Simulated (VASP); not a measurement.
# Sn in VASP: further runs

The runs below take Sn through single point, with PBE.

Everything below comes from runs of VASP 6.6.1. Logs are shortened: lines on timing, memory, paths and dates and some standing lists are left out, and cuts for length are marked.

### Step 1. The cell of the first run

It takes space group R-3m (No. 166, trigonal). The conventional cell has a = 4.645 Å, b = 4.645 Å, c = 11.627 Å, α = 90.00°, β = 90.00°, γ = 120.00°. Sn (site symmetry 3m) has 4 Sn at 2.86 to 2.88 Å within 3.8 Å.

### Step 2. Single point, PBE (strain along [111] +2.2%)

Input file INCAR:

```
SYSTEM = Sn
PREC = Accurate
ENCUT = 500
EDIFF = 1E-6
ISMEAR = -1
SIGMA = 0.02
LREAL = .False.
LASPH = .True.
NELM = 120
ALGO = Normal
ISIF = 2
LWAVE = .False.
LCHARG = .True.
GGA = PE
LELF = .True.
LVHAR = .True.
NBANDS = 21
GGA_COMPAT = .False.
```

Input file KPOINTS:

```
regular mesh
0
Gamma
  6 6 6
  0 0 0
```

Input file POSCAR:

```
Sn
1.0
    0.0479531128      3.3324128916      3.3324128916
    3.3324128916      0.0479531128      3.3324128916
    3.3324128916      3.3324128916      0.0479531128
Sn
2
Direct
    0.0011696277      0.0011696277      0.0011696277
    0.2488303723      0.2488303723      0.2488303723
```

Potentials or basis: VASP PAW PBE potentials, release 64 (Sn_d).

The run is started by

```console
> cat potpaw_PBE.64/Sn_d/POTCAR > POTCAR
> mpirun -np 1 vasp_std > vasp.out
```

OUTCAR:

```text
SYSTEM = Sn
   PREC = Accurate
   ENCUT = 500
   EDIFF = 1E-6
   ISMEAR = -1
   LREAL = .False.
   LASPH = .True.
   NELM = 120
   ISIF = 2
   GGA = PE

 ion  position               nearest neighbor table
   1  0.001  0.001  0.001-   2 2.86   2 2.86   2 2.86   2 2.88
   2  0.249  0.249  0.249-   1 2.86   1 2.86   1 2.86   1 2.88

  LATTYP: Found a trigonal (rhomboedric) cell.
 ALAT       =     4.7129874667
 COS(alpha) =     0.5143366557

  Lattice vectors:

 A1 = (   0.0479531128,   3.3324128916,   3.3324128916)
 A2 = (   3.3324128916,   0.0479531128,   3.3324128916)
 A3 = (   3.3324128916,   3.3324128916,   0.0479531128)

Analysis of symmetry for initial positions (statically):
=====================================================================
 Subroutine PRICEL returns:
 Original cell was already a primitive cell.

 Routine SETGRP: Setting up the symmetry group for a
 trigonal (rhombohedral) supercell.

 Subroutine GETGRP returns: Found 12 space group operations
 (whereof  6 operations were pure point group operations)
 out of a pool of 12 trial point group operations.

The static configuration has the point symmetry C_3v.
 The point group associated with its full space group is D_3d.

Analysis of symmetry for dynamics (positions and initial velocities):
=====================================================================
 Subroutine PRICEL returns:
 Original cell was already a primitive cell.

 Routine SETGRP: Setting up the symmetry group for a
 trigonal (rhombohedral) supercell.

 Subroutine GETGRP returns: Found 12 space group operations
 (whereof  6 operations were pure point group operations)
 out of a pool of 12 trial point group operations.

The dynamic configuration has the point symmetry C_3v.
 The point group associated with its full space group is D_3d.

 Subroutine INISYM returns: Found 12 space group operations
 (whereof  6 operations are pure point group operations),
 and found     1 'primitive' translations

----------------------------------------------------------------------------------------

                                     Primitive cell

  volume of cell :      72.4153

  direct lattice vectors                    reciprocal lattice vectors
     0.047953113  3.332412892  3.332412892    -0.153319514  0.151144558  0.151144558
     3.332412892  0.047953113  3.332412892     0.151144558 -0.153319514  0.151144558
     3.332412892  3.332412892  0.047953113     0.151144558  0.151144558 -0.153319514

  length of vectors
     4.712987467  4.712987467  4.712987467     0.263051760  0.263051760  0.263051760

  position of ions in fractional coordinates (direct lattice)
     0.001169628  0.001169628  0.001169628
     0.248830372  0.248830372  0.248830372

  ion indices of the primitive-cell ions
   primitive index   ion index
                 1           1
                 2           2

----------------------------------------------------------------------------------------

 KPOINTS: regular mesh

Automatic generation of k-mesh.
 Grid dimensions read from file:
 generate k-points for:    6    6    6

 Generating k-lattice:

  Cartesian coordinates                     Fractional coordinates (reciprocal lattice)
    -0.025553252  0.025190760  0.025190760     0.166666667  0.000000000  0.000000000
     0.025190760 -0.025553252  0.025190760     0.000000000  0.166666667  0.000000000
     0.025190760  0.025190760 -0.025553252     0.000000000  0.000000000  0.166666667

  Length of vectors
     0.043841960  0.043841960  0.043841960

  Shift w.r.t. Gamma in fractional coordinates (k-lattice)
     0.000000000  0.000000000  0.000000000

 Subroutine IBZKPT returns following result:
 ===========================================

 Found     32 irreducible k-points:

 Following reciprocal coordinates:
            Coordinates               Weight
  0.000000  0.000000  0.000000      1.000000
  0.166667  0.000000 -0.000000      6.000000
  0.333333  0.000000 -0.000000      6.000000
  0.500000  0.000000 -0.000000      3.000000
  0.166667  0.166667  0.000000      6.000000
  0.333333  0.166667  0.000000     12.000000
[... 16 lines left out ...]
  0.500000  0.500000  0.166667      6.000000
 -0.333333  0.500000  0.166667     12.000000
 [... further k-points ...]
   k-points           NKPTS =     32   k-points in BZ     NKDIM =     32   number of bands    NBANDS=     21
   number of dos      NEDOS =    301   number of ions     NIONS =      2
   total plane-waves  NPLWV =  46656
   dimension x,y,z NGX =    36 NGY =   36 NGZ =   36
   dimension x,y,z NGXF=    72 NGYF=   72 NGZF=   72
   ions per type =               2
   NGX,Y,Z   is equivalent  to a cutoff of  12.70, 12.70, 12.70 a.u.
   NGXF,Y,Z  is equivalent  to a cutoff of  25.40, 25.40, 25.40 a.u.
 SYSTEM =  Sn
   PREC   = accura    normal or accurate (medium, high low for compatibility)
   ISTART =      0    job   : 0-new  1-cont  2-samecut
   ICHARG =      2    charge: 1-file 2-atom 10-const
   ISPIN  =      1    spin polarized calculation?
   LNONCOLLINEAR =      F non collinear calculations
   LSORBIT =      F    spin-orbit coupling
   LASPH  =      T    aspherical Exc in radial PAW
   ENCUT  =  500.0 eV  36.75 Ry    6.06 a.u.   8.59  8.59  8.59*2*pi/ulx,y,z
   NELM   =    120;   NELMIN=  2; NELMDL= -5     # of ELM steps
   EDIFF  = 0.1E-05   stopping-criterion for ELM
   LREAL  =      F    real-space projection
[... 7 lines left out ...]
   TEBEG  =    0.0;   TEEND  =   0.0 temperature during run
   PSTRESS=    0.0 pullay stress
   NELECT =      28.0000    total number of electrons
   NUPDOWN=      -1.0000    fix difference up-down
   EMIN   =  10.00;   EMAX   =-10.00  energy-range for DOS
   EFERMI =   0.00;   METHOD = LEGACY
   ISMEAR =    -1;   SIGMA  =   0.02  broadening in eV -4-tet -1-fermi 0-gaus
   EFERMI_NEDOS =   21; number of points for ismear=-14 and -15
   IALGO  =     38    algorithm
   IMIX   =      4    mixing-type and parameters
     AMIX     =   0.40;   BMIX     =  1.00
     AMIX_MAG =   1.60;   BMIX_MAG =  1.00
  volume/ion in A,a.u.               =      36.21       244.34
  Fermi-wavevector in a.u.,A,eV,Ry     =   1.192662  2.253805 19.353511  1.422443
  Thomas-Fermi vector in A             =   2.328695
   LORBIT       =      0    0 simple, 1 ext, 2 COOP (PROOUT), +10 PAW based schemes
   GGA     = PE    functional components
   LHFCALC =     F    Hartree Fock is set to
   AEXX    =    0.0000 exact exchange contribution
   IVDW    =     0    specifies the selected vdW correction
   LEPSILON=     F    determine dielectric tensor
   LRPA    =     F    only Hartree local field effects (RPA)
 non-spin polarized calculation
  energy-cutoff  :      500.00
  volume of cell :       72.42
 maximum number of plane-waves:      1858
 NGX is ok and might be reduce to    36

 number of electron      27.9999991 magnetization

 Free energy of the ion-electron system (eV)
  ---------------------------------------------------
  ext. energy  EPLUGINS =         0.00000000
  ---------------------------------------------------
  free energy    TOTEN  =        -7.65448498 eV

  energy without entropy =       -7.65406461  energy(sigma->0) =       -7.65427480

 E-fermi :   4.8912     XC(G=0):  -8.6180

 val. band max:        4.8754932685   @ k =   0.5000   0.0000  -0.0000
 cond. band min:       5.0232004036   @ k =   0.0000   0.0000   0.0000
 fundamental gap:      0.1477071352
 Fermi energy:         4.8912167956

 k-point     1 :       0.0000    0.0000    0.0000
  band No.  band energies     occupation
      1     -16.5306      2.00000
      2     -16.5306      2.00000
      3     -16.5124      2.00000
      4     -16.4727      2.00000
      5     -16.4727      2.00000
      6     -16.2240      2.00000
[... 13 lines left out ...]
     20      12.8732      0.00000
     21      12.8732      0.00000

 k-point     2 :       0.1667    0.0000   -0.0000
  band No.  band energies     occupation
      1     -16.5422      2.00000
      2     -16.5323      2.00000
      3     -16.5199      2.00000
      4     -16.4529      2.00000
      5     -16.4518      2.00000
      6     -16.2420      2.00000
[... 13 lines left out ...]
     20      11.8365      0.00000
     21      11.9571      0.00000

 k-point     3 :       0.3333    0.0000   -0.0000
  band No.  band energies     occupation
      1     -16.5537      2.00000
      2     -16.5454      2.00000
      3     -16.5071      2.00000
      4     -16.4301      2.00000
      5     -16.4259      2.00000
      6     -16.2602      2.00000
[... 13 lines left out ...]
     20      12.1750      0.00000
     21      12.4151      0.00000

 k-point     4 :       0.5000    0.0000   -0.0000
  band No.  band energies     occupation
      1     -16.5567      2.00000
      2     -16.5494      2.00000
      3     -16.4994      2.00000
      4     -16.4241      2.00000
      5     -16.4158      2.00000
      6     -16.2689      2.00000
[... 13 lines left out ...]
     20      13.4155      0.00000
     21      13.6621      0.00000

 k-point     5 :       0.1667    0.1667    0.0000
  band No.  band energies     occupation
      1     -16.5422      2.00000
      2     -16.5367      2.00000
      3     -16.5262      2.00000
      4     -16.4544      2.00000
      5     -16.4301      2.00000
      6     -16.2753      2.00000
[... 13 lines left out ...]
     20      11.5435      0.00000
     21      13.1747      0.00000
[... 382 lines left out ...]
     20      14.3101      0.00000
     21      14.5115      0.00000

 k-point    22 :      -0.1667    0.3333    0.1667
  band No.  band energies     occupation
      1     -16.5736      2.00000
      2     -16.5648      2.00000
      3     -16.4721      2.00000
      4     -16.4019      2.00000
      5     -16.3649      2.00000
      6     -16.3415      2.00000
[... 13 lines left out ...]
     20      13.0405      0.00000
     21      14.6157      0.00000

 k-point    23 :       0.5000    0.5000    0.1667
  band No.  band energies     occupation
      1     -16.5776      2.00000
      2     -16.5710      2.00000
      3     -16.4718      2.00000
      4     -16.3852      2.00000
      5     -16.3754      2.00000
      6     -16.3298      2.00000
[... 13 lines left out ...]
     20      14.1282      0.00000
     21      14.2163      0.00000

 k-point    24 :      -0.3333    0.5000    0.1667
  band No.  band energies     occupation
      1     -16.5823      2.00000
      2     -16.5779      2.00000
      3     -16.4197      2.00000
      4     -16.4152      2.00000
      5     -16.3444      2.00000
      6     -16.3369      2.00000
[... 13 lines left out ...]
     20      13.7612      0.00000
     21      14.9978      0.00000

 [... further k-points ...]

------------------------ aborting loop because EDIFF is reached ----------------------------------------

  FORCE on cell =-STRESS in cart. coord.  units (eV):
  Direction    XX          YY          ZZ          XY          YZ          ZX
  --------------------------------------------------------------------------------------
  -------------------------------------------------------------------------------------
  Total        0.2962327      0.2962327      0.2962327     -0.1581154     -0.1581154     -0.1581154
  in kB        6.5541040      6.5541040      6.5541040     -3.4982804     -3.4982804     -3.4982804
  external PRESSURE =       6.5541040 kB  Pullay stress =       0.0000000 kB

 VOLUME and BASIS-vectors are now :
 -----------------------------------------------------------------------------
  energy-cutoff  :      500.00
  volume of cell :       72.42
      direct lattice vectors                 reciprocal lattice vectors
     0.047953113  3.332412892  3.332412892    -0.153319514  0.151144558  0.151144558
     3.332412892  0.047953113  3.332412892     0.151144558 -0.153319514  0.151144558
     3.332412892  3.332412892  0.047953113     0.151144558  0.151144558 -0.153319514

 POSITION                                       TOTAL-FORCE (eV/Angst)
 -----------------------------------------------------------------------------------
      0.00785      0.00785      0.00785        -0.005846     -0.005846     -0.005846
      1.67034      1.67034      1.67034         0.005846      0.005846      0.005846
 -----------------------------------------------------------------------------------
    total drift:                                0.000000      0.000000      0.000000

  FREE ENERGIE OF THE ION-ELECTRON SYSTEM (eV)
  ---------------------------------------------------
  free  energy   TOTEN  =        -7.6544849846 eV

  energy  without entropy=       -7.6540646112  energy(sigma->0) =       -7.65427480
```

It took 39 s on 1 thread of Intel Xeon (Emerald Rapids), shared host; peak memory 0.21 GiB.

Results:

```
Free energy            : -7.6545 eV
Pressure               : 0.7 GPa
Largest force          : 0.010 eV/Å
Band gap on the k mesh : zero (bands 14 and 15 overlap by 0.32 eV)
```

Forces in eV/Å, atoms in the order of the input:
```
Sn  -0.006 -0.006 -0.006
Sn   0.006  0.006  0.006
```

Stress tensor (GPa, compression positive):
```
 0.66 -0.35 -0.35
-0.35  0.66 -0.35
-0.35 -0.35  0.66
```

Caveat: the cell differs from its parent crystal (strain along [111] +2.2%); spin-orbit coupling is left out, which moves the levels of the heavy elements.

### Step 3. Single point, PBE (uniaxial z strain +2.7%)

Input file INCAR:

```
SYSTEM = Sn
ALGO = Normal
EDIFF = 1E-6
ENCUT = 500
GGA = PE
GGA_COMPAT = .FALSE.
ISIF = 2
ISMEAR = -1
LASPH = .TRUE.
LCHARG = .FALSE.
LREAL = .FALSE.
LWAVE = .FALSE.
NBANDS = 21
NELM = 120
PREC = Accurate
SIGMA = 0.02
```

Input file KPOINTS:

```
k-points
0
G
  6 6 6
  0 0 0
```

Input file POSCAR:

```
Sn
1.0
    0.0000000000      3.2844597788      3.3718264089
    3.2844597788      0.0000000000      3.3718264089
    3.2844597788      3.2844597788      0.0000000000
Sn
2
Direct
    0.0000000000      0.0000000000      0.0000000000
    0.2500000000      0.2500000000      0.2500000000
```

Potentials or basis: VASP PAW PBE potentials, release 64 (Sn_d).

The run is started by

```console
> cat potpaw_PBE.64/Sn_d/POTCAR > POTCAR
> mpirun -np 1 vasp_std > vasp.out
```

It used 50 s of CPU time on 1 thread of Intel Xeon 8481C, on a shared host.

The run converged. Its results:

* Free energy: -7.6555 eV
* Pressure: 0.5 GPa
* Band gap on the k mesh: zero (bands 14 and 15 overlap by 0.27 eV)

Stress tensor (GPa, compression positive):
```
 0.75  0.00  0.00
 0.00  0.75  0.00
 0.00  0.00 -0.11
```

Levels at points of the mesh, in eV from the Fermi level:
```
           k point  band 11  band 12  band 13  band 14  band 15  band 16  band 17  band 18
(0.00, 0.00, 0.00)   -10.07    -0.94     0.10     0.27     0.27     2.24     2.24     2.35
(0.50, 0.00, 0.00)    -8.57    -5.94    -0.98    -0.81     0.00     3.29     3.38     5.82
(0.50, 0.50, 0.00)    -7.23    -7.23    -2.04    -2.04     1.12     1.12     7.43     7.43
(0.50, 0.00, 0.50)    -7.15    -7.15    -2.18    -2.18     0.97     0.97     7.44     7.44
```

Caveat: the cell differs from its parent crystal (uniaxial z strain +2.7%); spin-orbit coupling is left out, which moves the levels of the heavy elements.

The gap in the log of VASP goes by the Fermi energy; the results here count the filled bands.